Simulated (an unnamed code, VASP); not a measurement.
Li16Cu: VASP beside the unnamed code

```
CELL_PARAMETERS angstrom
6.98000 0.00000 0.00000
0.00000 6.98000 0.00000
0.00000 0.00000 6.98000
ATOMIC_POSITIONS crystal
Li 0.01849 0.98690 0.04882
Li 0.48256 0.98993 0.05255
Li 0.99742 0.53274 0.95686
Li 0.95189 0.98274 0.51299
Li 0.24798 0.33941 0.16048
Li 0.50392 0.52905 0.96373
Li 0.54405 0.99029 0.50261
Li 0.75843 0.26244 0.22893
Li 0.01274 0.44621 0.50909
Li 0.24887 0.74024 0.28276
Li 0.25165 0.21140 0.75158
Li 0.48901 0.44606 0.50477
Li 0.75164 0.70582 0.25995
Li 0.74857 0.22806 0.79063
Li 0.25388 0.77392 0.71775
Li 0.74405 0.74858 0.74907
Cu 0.24306 0.10033 0.39028
```

Alike in both runs: functional PBE; k mesh 4 × 4 × 4; occupations gaussian, width 0.15 eV; no spin polarisation.

The unnamed code relaxed the structure, and its values are those at the end. VASP's run is a single point on that final structure, the one shown.

|  | VASP | unnamed code |
| --- | --- | --- |
| version | VASP 6.6.1 | unnamed code |
| potentials or method | VASP PAW PBE potentials, release 64 (Li_sv, Cu) | scalar-relativistic, plane waves, PAW |
| plane-wave cutoff (eV) | 520 | 420 |
| valence electrons in the cell | 59 | 67 |

VASP gave:

| Item | Value |
| --- | --- |
| rms of the force components (eV/Å) | 0.012 |

Task: Which values does the unnamed code return?

Result: rms of the force components (eV/Å): 0.011.

VASP's potentials hold 59 valence electrons a cell and the unnamed code's 67, so a difference there can come from the potentials and not from the codes.

Noted on VASP's run: the cutoff is under 1.25 times that of the potentials, so the pressure is a little rough.

Run times:

- unnamed code: 146 s of wall time on 4 threads of an Arm Neoverse V1, started by `dft run input.yaml --threads 4 --pin off --max-ram 10240MiB --backend cpu --events-out ev --progress --plain --runs-dir out`.

Each run was timed once on a host shared with other jobs, which can slow it. The unnamed code's time covers its whole relaxation, of 11 steps. The unnamed code was a development build.
